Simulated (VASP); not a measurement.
# DyAgH2 (Pmm2) in VASP: single point with PBE

Aim: the single point of DyAgH2 with PBE.

Everything below comes from runs of VASP 6.6.1. Logs are shortened: lines on timing, memory, paths and dates and some standing lists are left out, and cuts for length are marked.

## Step 1: The cell of the first run

It takes space group Pmm2 (No. 25, orthorhombic). The conventional cell has a = 3.240 Å, b = 3.413 Å, c = 5.346 Å, α = 90.00°, β = 90.00°, γ = 90.00°. Within 2.7 Å of Dy (site symmetry mm2) lie 6 H at 2.04 to 2.37 Å. Ag (site symmetry mm2) has 8 H at 2.78 to 3.40 Å and 4 Dy at 3.13 to 3.22 Å and 4 Ag at 3.24 to 3.41 Å within 3.7 Å. H (site symmetry mm2) has 2 Dy at 2.04 Å and 2 H at 2.28 Å and 4 Ag at 2.78 Å within 2.8 Å. Within 3.0 Å of H (site symmetry mm2) lie 2 H at 2.28 Å and 4 Dy at 2.37 Å and 2 Ag at 2.86 Å.

The cell was generated, and may not be a known phase.

## Step 2: Single point, PBE

INCAR

```
ALGO = Normal ; EDIFF = 1E-6
ENCUT = 500 ; GGA = PE
GGA_COMPAT = F ; ISIF = 2
ISMEAR = 0 ; LASPH = T
LCHARG = F ; LMAXMIX = 6
LREAL = F ; LWAVE = F
NBANDS = 19 ; NELM = 200
PREC = Accurate ; SIGMA = 0.2
```

KPOINTS

```
k-points
0
Gamma
  6 4 4
```

POSCAR

```
DyAgH2
1.0
    3.2395902115      0.0000000000      0.0000000000
    0.0000000000      3.4129952114      0.0000000000
    0.0000000000      0.0000000000      5.3460359280
Dy Ag H
1 1 2
Direct
    0.0000000000      0.0000000000      0.8263556072
    0.0000000000      0.5000000000      0.3360867266
    0.5000000000      0.0000000000      0.0597132481
    0.5000000000      0.5000000000      0.7778444181
```

Potentials or basis: VASP PAW PBE potentials, release 64 (Dy_3, Ag, H), 4f in core.

Launch:

```bash
cat potpaw_PBE.64/Dy_3/POTCAR potpaw_PBE.64/Ag/POTCAR potpaw_PBE.64/H/POTCAR > POTCAR
mpirun -np 1 vasp_std > vasp.out
```

OUTCAR:

```text
EDIFF = 1E-6
   ENCUT = 500
   GGA = PE
   ISIF = 2
   ISMEAR = 0
   LASPH = T
   LREAL = F
   NELM = 200
   PREC = Accurate

 ion  position               nearest neighbor table
   1  0.000  0.000  0.826-   3 2.04   3 2.04   2 3.13   2 3.13   2 3.22   2 3.22
   2  0.000  0.500  0.336-   1 3.13   1 3.13   1 3.22   1 3.22
   3  0.500  0.000  0.060-   1 2.04   1 2.04
   4  0.500  0.500  0.778-

  LATTYP: Found a simple orthorhombic cell.
 ALAT       =     3.2395902115
 B/A-ratio  =     1.0535268317
 C/A-ratio  =     1.6502198053

  Lattice vectors:

 A1 = (   3.2395902115,   0.0000000000,   0.0000000000)
 A2 = (   0.0000000000,   3.4129952114,   0.0000000000)
 A3 = (   0.0000000000,   0.0000000000,   5.3460359280)

Analysis of symmetry for initial positions (statically):
=====================================================================
 Subroutine PRICEL returns:
 Original cell was already a primitive cell.

 Routine SETGRP: Setting up the symmetry group for a
 simple orthorhombic supercell.

 Subroutine GETGRP returns: Found  4 space group operations
 (whereof  4 operations were pure point group operations)
 out of a pool of  8 trial point group operations.

The static configuration has the point symmetry C_2v.

Analysis of symmetry for dynamics (positions and initial velocities):
=====================================================================
 Subroutine PRICEL returns:
 Original cell was already a primitive cell.

 Routine SETGRP: Setting up the symmetry group for a
 simple orthorhombic supercell.

 Subroutine GETGRP returns: Found  4 space group operations
 (whereof  4 operations were pure point group operations)
 out of a pool of  8 trial point group operations.

The dynamic configuration has the point symmetry C_2v.

 Subroutine INISYM returns: Found  4 space group operations
 (whereof  4 operations are pure point group operations),
 and found     1 'primitive' translations

----------------------------------------------------------------------------------------

                                     Primitive cell

  volume of cell :      59.1095

  direct lattice vectors                    reciprocal lattice vectors
     3.239590211  0.000000000  0.000000000     0.308681017  0.000000000  0.000000000
     0.000000000  3.412995211  0.000000000     0.000000000  0.292997774  0.000000000
     0.000000000  0.000000000  5.346035928     0.000000000  0.000000000  0.187054486
[... 88 lines left out ...]
   EDIFF  = 0.1E-05   stopping-criterion for ELM
   LREAL  =      F    real-space projection
   EDIFFG = 0.1E-04   stopping-criterion for IOM
   NSW    =      0    number of steps for IOM
   IBRION =     -1    ionic relax: 0-MD 1-quasi-New 2-CG
   NFREE  =      0    steps in history (QN), initial steepest desc. (CG)
   ISIF   =      2    stress and relaxation
   ISYM   =      2    0-nonsym 1-usesym 2-fastsym
   POTIM  = 0.5000    time-step for ionic-motion
   TEBEG  =    0.0;   TEEND  =   0.0 temperature during run
   PSTRESS=    0.0 pullay stress
   NELECT =      22.0000    total number of electrons
   NUPDOWN=      -1.0000    fix difference up-down
   EMIN   =  10.00;   EMAX   =-10.00  energy-range for DOS
   EFERMI =   0.00;   METHOD = LEGACY
   ISMEAR =     0;   SIGMA  =   0.20  broadening in eV -4-tet -1-fermi 0-gaus
   EFERMI_NEDOS =   21; number of points for ismear=-14 and -15
   IALGO  =     38    algorithm
   IMIX   =      4    mixing-type and parameters
     AMIX     =   0.40;   BMIX     =  1.00
     AMIX_MAG =   1.60;   BMIX_MAG =  1.00
  volume/ion in A,a.u.               =      14.78        99.72
  Fermi-wavevector in a.u.,A,eV,Ry     =   1.177597  2.225335 18.867656  1.386734
  Thomas-Fermi vector in A             =   2.313940
   LORBIT       =      0    0 simple, 1 ext, 2 COOP (PROOUT), +10 PAW based schemes
   GGA     = PE    functional components
   LHFCALC =     F    Hartree Fock is set to
   AEXX    =    0.0000 exact exchange contribution
   IVDW    =     0    specifies the selected vdW correction
   LEPSILON=     F    determine dielectric tensor
   LRPA    =     F    only Hartree local field effects (RPA)
 non-spin polarized calculation
 Gauss-broadening in eV      SIGMA  =   0.20
  energy-cutoff  :      500.00
  volume of cell :       59.11
 maximum number of plane-waves:      1520
 NGX is ok and might be reduce to    24
   NGX = 11   NGY = 13   NGZ = 19

 number of electron      21.9999993 magnetization

 Free energy of the ion-electron system (eV)
  ---------------------------------------------------
  ext. energy  EPLUGINS =         0.00000000
  ---------------------------------------------------
  free energy    TOTEN  =       -14.09006020 eV

  energy without entropy =      -14.07505798  energy(sigma->0) =      -14.08255909

 E-fermi :   3.8974     XC(G=0): -10.1701

 val. band max:        3.8605413429   @ k =   0.0000   0.0000   0.5000
 cond. band min:       3.9587753926   @ k =   0.0000   0.2500   0.0000
 fundamental gap:      0.0982340497
 Fermi energy:         3.8974170698

 k-point     1 :       0.0000    0.0000    0.0000
  band No.  band energies     occupation
      1     -19.5375      2.00000
      2     -19.2780      2.00000
      3     -19.0124      2.00000
      4      -3.6667      2.00000
      5      -1.1146      2.00000
      6      -0.7564      2.00000
[... 505 lines left out ...]
      6      -0.6492      2.00000
[... 11 lines left out ...]
     18      11.7664      0.00000
     19      12.0991      0.00000

 [... further k-points ...]

------------------------ aborting loop because EDIFF is reached ----------------------------------------

  FORCE on cell =-STRESS in cart. coord.  units (eV):
  Direction    XX          YY          ZZ          XY          YZ          ZX
  --------------------------------------------------------------------------------------
  -------------------------------------------------------------------------------------
  Total        0.0825061     -0.0379860      0.2387437      0.0000000      0.0000000      0.0000000
  in kB        2.2363468     -1.0296179      6.4712003      0.0000000      0.0000000      0.0000000
  external PRESSURE =       2.5593098 kB  Pullay stress =       0.0000000 kB

 VOLUME and BASIS-vectors are now :
 -----------------------------------------------------------------------------
  energy-cutoff  :      500.00
  volume of cell :       59.11
      direct lattice vectors                 reciprocal lattice vectors
     3.239590211  0.000000000  0.000000000     0.308681017  0.000000000  0.000000000
     0.000000000  3.412995211  0.000000000     0.000000000  0.292997774  0.000000000
     0.000000000  0.000000000  5.346035928     0.000000000  0.000000000  0.187054486

 POSITION                                       TOTAL-FORCE (eV/Angst)
 -----------------------------------------------------------------------------------
      0.00000      0.00000      4.41773         0.000000      0.000000     -0.112686
      0.00000      1.70650      1.79673         0.000000      0.000000     -0.017680
      1.61980      0.00000      0.31923         0.000000      0.000000      0.092686
      1.61980      1.70650      4.15838         0.000000      0.000000      0.037680
 -----------------------------------------------------------------------------------
    total drift:                                0.000000      0.000000     -0.000113

  FREE ENERGIE OF THE ION-ELECTRON SYSTEM (eV)
  ---------------------------------------------------
  free  energy   TOTEN  =       -14.0900601989 eV

  energy  without entropy=      -14.0750579828  energy(sigma->0) =      -14.08255909
```

stdout:

```text
POSCAR found type information on POSCAR DyAgH
 POSCAR found :  3 types and       4 ions
 scaLAPACK will be used
 LDA part: xc-table for (Slater+PW92), standard interpolation
 POSCAR, INCAR and KPOINTS ok, starting setup
 FFT: planning ... GRIDC
 FFT: planning ... GRID_SOFT
 FFT: planning ... GRID
 WAVECAR not read
 entering main loop
```

It took 48 s on 1 thread of Intel Xeon 8259CL, shared host; peak memory 0.2 GiB.

What came out:

* Free energy: -14.0901 eV
* Pressure: 0.3 GPa
* Largest force: 0.113 eV/Å
* Band gap on the k mesh: zero (bands 11 and 12 overlap by 0.92 eV)

Forces on the atoms (eV/Å):
```
Dy   0.000  0.000 -0.113
Ag   0.000  0.000 -0.018
H    0.000  0.000  0.093
H    0.000  0.000  0.038
```

Stress tensor (GPa, compression positive):
```
 0.22  0.00  0.00
 0.00 -0.10  0.00
 0.00  0.00  0.65
```

Levels at points of the mesh, in eV from the Fermi level:
```
           k point  band 9  band 10  band 11  band 12  band 13  band 14
(0.00, 0.00, 0.00)   -3.56    -3.08    -2.16     0.39     4.16     4.37
(0.50, 0.00, 0.00)   -3.97    -2.23    -1.40     0.64     1.55     2.27
(0.00, 0.50, 0.00)   -3.80    -3.11    -0.91    -0.24     0.96     2.99
(0.50, 0.50, 0.00)   -3.29    -2.83     0.54     0.55     2.41     2.98
(0.00, 0.00, 0.50)   -3.84    -3.56    -1.46    -0.04     3.16     3.89
(0.50, 0.00, 0.50)   -3.96    -2.77    -1.34     0.25     1.79     2.23
(0.00, 0.50, 0.50)   -3.57    -3.47    -1.75    -0.37     2.61     3.25
(0.50, 0.50, 0.50)   -3.30    -2.50     0.49     2.46     3.00     3.22
```

Caveat: the k points lie up to 0.46 Å⁻¹ apart, too coarse for converged energies and pressures of a metal; spin-orbit coupling is left out, which moves the levels of the heavy elements; the 4f electrons are frozen in the core, so they carry no moment and show no levels.

The gap in the log of VASP goes by the Fermi energy; the results here count the filled bands.